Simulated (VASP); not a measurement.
# InP (P1) in VASP: notebook, part 2 of 2

VASP 6.6.1. Earlier steps stand in the parts before.

**3. Single point, PBE**

INCAR

```
SYSTEM = InP
PREC = Accurate ; ENCUT = 500
EDIFF = 1E-6 ; ISMEAR = 1
SIGMA = 0.1 ; LREAL = .FALSE.
LASPH = .TRUE. ; NELM = 120
ALGO = Normal ; ISIF = 2
LWAVE = .FALSE. ; LCHARG = .TRUE.
GGA = PE ; LELF = .TRUE.
LVHAR = .TRUE. ; NBANDS = 16
GGA_COMPAT = .FALSE.
```

KPOINTS

```
Automatic mesh
0
G
  3 3 3
  0 0 0
```

POSCAR

```
InP
1.0
    0.0000000000      2.9305000000      2.9305000000
    2.9305000000      0.0000000000      2.9305000000
    2.9305000000      2.9305000000      0.0000000000
In P
1 1
Direct
    0.0029844100      0.0015389109     -0.0056272862
    0.2389366747      0.2442951830      0.2708604251
```

Potentials or basis: VASP PAW PBE potentials, release 64 (In_d, P).

The run is started by

```bash
cat potpaw_PBE.64/In_d/POTCAR potpaw_PBE.64/P/POTCAR > POTCAR
mpirun -np 1 vasp_std > vasp.out
```

OUTCAR:

```text
SYSTEM = InP
   PREC = Accurate
   ENCUT = 500
   EDIFF = 1E-6
   ISMEAR = 1
   LREAL = .FALSE.
   LASPH = .TRUE.
   NELM = 120
   ISIF = 2
   GGA = PE

 ion  position               nearest neighbor table
   1  0.003  0.002  0.994-   2 2.45   2 2.56   2 2.56   2 2.59
   2  0.239  0.244  0.271-   1 2.45   1 2.56   1 2.56   1 2.59

  LATTYP: Found a face centered cubic cell.
 ALAT       =     5.8610000000

  Lattice vectors:

 A1 = (   0.0000000000,   2.9305000000,   2.9305000000)
 A2 = (   2.9305000000,   0.0000000000,   2.9305000000)
 A3 = (   2.9305000000,   2.9305000000,   0.0000000000)

Analysis of symmetry for initial positions (statically):
=====================================================================
 Subroutine PRICEL returns:
 Original cell was already a primitive cell.

 Routine SETGRP: Setting up the symmetry group for a
 face centered cubic supercell.

 Subroutine GETGRP returns: Found  1 space group operations
 (whereof  1 operations were pure point group operations)
 out of a pool of 48 trial point group operations.

The static configuration has the point symmetry C_1 .

Analysis of symmetry for dynamics (positions and initial velocities):
=====================================================================
 Subroutine PRICEL returns:
 Original cell was already a primitive cell.

 Routine SETGRP: Setting up the symmetry group for a
 face centered cubic supercell.

 Subroutine GETGRP returns: Found  1 space group operations
 (whereof  1 operations were pure point group operations)
 out of a pool of 48 trial point group operations.

The dynamic configuration has the point symmetry C_1 .

 Subroutine INISYM returns: Found  1 space group operations
 (whereof  1 operations are pure point group operations),
 and found     1 'primitive' translations

----------------------------------------------------------------------------------------

[... 100 lines left out ...]
     AMIX     =   0.40;   BMIX     =  1.00
     AMIX_MAG =   1.60;   BMIX_MAG =  1.00
  volume/ion in A,a.u.               =      25.17       169.83
  Fermi-wavevector in a.u.,A,eV,Ry     =   1.162021  2.195901 18.371846  1.350293
  Thomas-Fermi vector in A             =   2.298587
   LORBIT       =      0    0 simple, 1 ext, 2 COOP (PROOUT), +10 PAW based schemes
   GGA     = PE    functional components
   LHFCALC =     F    Hartree Fock is set to
   AEXX    =    0.0000 exact exchange contribution
   IVDW    =     0    specifies the selected vdW correction
   LEPSILON=     F    determine dielectric tensor
   LRPA    =     F    only Hartree local field effects (RPA)
 non-spin polarized calculation
 Methfessel and Paxton  Order N= 1 SIGMA  =   0.10
  energy-cutoff  :      500.00
  volume of cell :       50.33
 maximum number of plane-waves:      1283
 NGX is ok and might be reduce to    30
   NGX = 15   NGY = 15   NGZ = 15

 number of electron      18.0000003 magnetization

 Free energy of the ion-electron system (eV)
  ---------------------------------------------------
  ext. energy  EPLUGINS =         0.00000000
  ---------------------------------------------------
  free energy    TOTEN  =        -7.94438771 eV

  energy without entropy =       -7.94486434  energy(sigma->0) =       -7.94454659

 E-fermi :   5.5023     XC(G=0):  -9.2255

 val. band max:        5.4308560034   @ k =   0.0000   0.0000   0.0000
 cond. band min:       5.9921486216   @ k =   0.0000   0.0000   0.0000
 fundamental gap:      0.5612926183
 Fermi energy:         5.5023249087

 k-point     1 :       0.0000    0.0000    0.0000
  band No.  band energies     occupation
      1      -9.0524      2.00000
      2      -9.0087      2.00000
      3      -9.0043      2.00000
      4      -8.8719      2.00000
      5      -8.8715      2.00000
      6      -6.2155      2.00000
[... 243 lines left out ...]
      3      -8.9474      2.00000
      4      -8.8838      2.00000
      5      -8.8591      2.00000
      6      -4.0082      2.00000
[... 8 lines left out ...]
     15      14.4242      0.00000
     16      18.4280      0.00000

------------------------ aborting loop because EDIFF is reached ----------------------------------------

  FORCE on cell =-STRESS in cart. coord.  units (eV):
  Direction    XX          YY          ZZ          XY          YZ          ZX
  --------------------------------------------------------------------------------------
  -------------------------------------------------------------------------------------
  Total        1.3735848      1.3862357      1.3687579      0.5758650     -0.5296988     -0.3862400
  in kB       43.7230948     44.1257901     43.5694470     18.3305765    -16.8610402    -12.2945519
  external PRESSURE =      43.8061106 kB  Pullay stress =       0.0000000 kB

 VOLUME and BASIS-vectors are now :
 -----------------------------------------------------------------------------
  energy-cutoff  :      500.00
  volume of cell :       50.33
      direct lattice vectors                 reciprocal lattice vectors
     0.000000000  2.930500000  2.930500000    -0.170619348  0.170619348  0.170619348
     2.930500000  0.000000000  2.930500000     0.170619348 -0.170619348  0.170619348
     2.930500000  2.930500000  0.000000000     0.170619348  0.170619348 -0.170619348

 POSITION                                       TOTAL-FORCE (eV/Angst)
 -----------------------------------------------------------------------------------
      2.91852      2.92276      0.01326         0.536717      0.410813     -0.578878
      1.50966      1.49396      1.41611        -0.536717     -0.410813      0.578878
 -----------------------------------------------------------------------------------
    total drift:                                0.000201      0.000115     -0.000219

  FREE ENERGIE OF THE ION-ELECTRON SYSTEM (eV)
  ---------------------------------------------------
  free  energy   TOTEN  =        -7.9443877107 eV

  energy  without entropy=       -7.9448643435  energy(sigma->0) =       -7.94454659
```

stdout:

```text
POSCAR found type information on POSCAR InP
 POSCAR found :  2 types and       2 ions
 scaLAPACK will be used
 LDA part: xc-table for (Slater+PW92), standard interpolation
 POSCAR, INCAR and KPOINTS ok, starting setup
 FFT: planning ... GRIDC
 FFT: planning ... GRID_SOFT
 FFT: planning ... GRID
 WAVECAR not read
 entering main loop
```

It took 9.5 s on 1 thread of Intel Xeon 6975P-C (Granite Rapids), shared host; peak memory 0.16 GiB.

What came out:

| Item | Value |
| --- | --- |
| Free energy | -7.9444 eV |
| Pressure | 4.4 GPa |
| Largest force | 0.890 eV/Å |
| Band gap on the k mesh | 0.56 eV, direct |

Forces on the atoms (eV/Å):
```
In   0.537  0.411 -0.579
P   -0.537 -0.411  0.579
```

Caveat: the k points lie up to 0.62 Å⁻¹ apart; spin-orbit coupling is left out, which moves the levels of the heavy elements. As with any semilocal functional, this PBE gap is likely too small.

**4. Single point, PBE**

INCAR

```
SYSTEM = InP
PREC = Accurate
ENCUT = 500
EDIFF = 1E-6
ISMEAR = 1
SIGMA = 0.1
LREAL = .FALSE.
LASPH = .TRUE.
NELM = 120
ALGO = Normal
ISIF = 2
LWAVE = .FALSE.
LCHARG = .FALSE.
GGA = PE
NBANDS = 16
GGA_COMPAT = .FALSE.
```

KPOINTS is that of step 3.

POSCAR

```
InP
1.0
    0.0000000000      2.9305000000      2.9305000000
    2.9305000000      0.0000000000      2.9305000000
    2.9305000000      2.9305000000      0.0000000000
In P
1 1
Direct
    0.0032887639      0.0016842897     -0.0061756218
    0.2378084055      0.2437562446      0.2728931411
```

The run is started by

```bash
cat potpaw_PBE.64/In_d/POTCAR potpaw_PBE.64/P/POTCAR > POTCAR
mpirun -np 1 vasp_std > vasp.out
```

Run time: 9.5 s. Hardware: 1 thread of Intel Xeon 6975P-C (Granite Rapids), shared host; peak memory 0.16 GiB.

The run converged. Its results:

```
Free energy            : -7.9360 eV
Pressure               : 4.4 GPa
Largest force          : 0.991 eV/Å
Band gap on the k mesh : 0.55 eV, direct
```

Forces in eV/Å, atoms in the order of the input:
```
In   0.597  0.460 -0.643
P   -0.597 -0.460  0.643
```

Stress tensor (GPa, compression positive):
```
 4.42  2.03 -1.38
 2.03  4.48 -1.87
-1.38 -1.87  4.40
```

Levels at points of the mesh, in eV from the valence-band top:
| k point | band 5 | band 6 | band 7 | band 8 | band 9 | band 10 | band 11 | band 12 | band 13 | band 14 |
| --- | --- | --- | --- | --- | --- | --- | --- | --- | --- | --- |
| (0.00, 0.00, 0.00) | -14.32 | -11.66 | -0.36 | -0.05 | 0.00 | 0.55 | 3.80 | 3.82 | 4.05 | 8.39 |

Caveat: the k points lie up to 0.62 Å⁻¹ apart; spin-orbit coupling is left out, which moves the levels of the heavy elements.

**5. Single point, PBE**

INCAR

```
SYSTEM = InP
ALGO = Normal
EDIFF = 1E-6
ENCUT = 500
GGA = PE
GGA_COMPAT = .FALSE.
ISIF = 2
ISMEAR = 1
LASPH = .TRUE.
LCHARG = .FALSE.
LREAL = .FALSE.
LWAVE = .FALSE.
NBANDS = 16
NELM = 120
PREC = Accurate
SIGMA = 0.1
```

KPOINTS

```
k-points
0
G
  3 3 3
  0 0 0
```

POSCAR

```
InP
1.0
    0.0000000000      2.9305000000      2.9305000000
    2.9305000000      0.0000000000      2.9305000000
    2.9305000000      2.9305000000      0.0000000000
In P
1 1
Direct
    0.0035473911      0.0018005960     -0.0066255912
    0.2368496500      0.2433250791      0.2745612098
```

The run is started by

```bash
cat potpaw_PBE.64/In_d/POTCAR potpaw_PBE.64/P/POTCAR > POTCAR
mpirun -np 1 vasp_std > vasp.out
```

It took 7.3 s on 1 thread of Intel Xeon 6975P-C (Granite Rapids), shared host; peak memory 0.16 GiB.

It converged, with:

```yaml
Free_energy: -7.9284 eV
Pressure: 4.5 GPa
Largest_force: 1.076 eV/Å
Band_gap_on_the_k_mesh: 0.54 eV, direct
```

Forces in eV/Å, atoms in the order of the input:
```
In   0.648  0.501 -0.697
P   -0.648 -0.501  0.697
```

Stress tensor (GPa, compression positive):
```
 4.46  2.20 -1.50
 2.20  4.53 -2.03
-1.50 -2.03  4.44
```

Levels at points of the mesh, in eV from the valence-band top:
| k point | band 6 | band 7 | band 8 | band 9 | band 10 | band 11 | band 12 | band 13 |
| --- | --- | --- | --- | --- | --- | --- | --- | --- |
| (0.00, 0.00, 0.00) | -11.66 | -0.39 | -0.05 | 0.00 | 0.54 | 3.78 | 3.81 | 4.06 |

Caveat: the k points lie up to 0.62 Å⁻¹ apart; spin-orbit coupling is left out, which moves the levels of the heavy elements; forces of over 1 eV/Å act on the atoms, so gaps and moduli don't describe the material at rest.
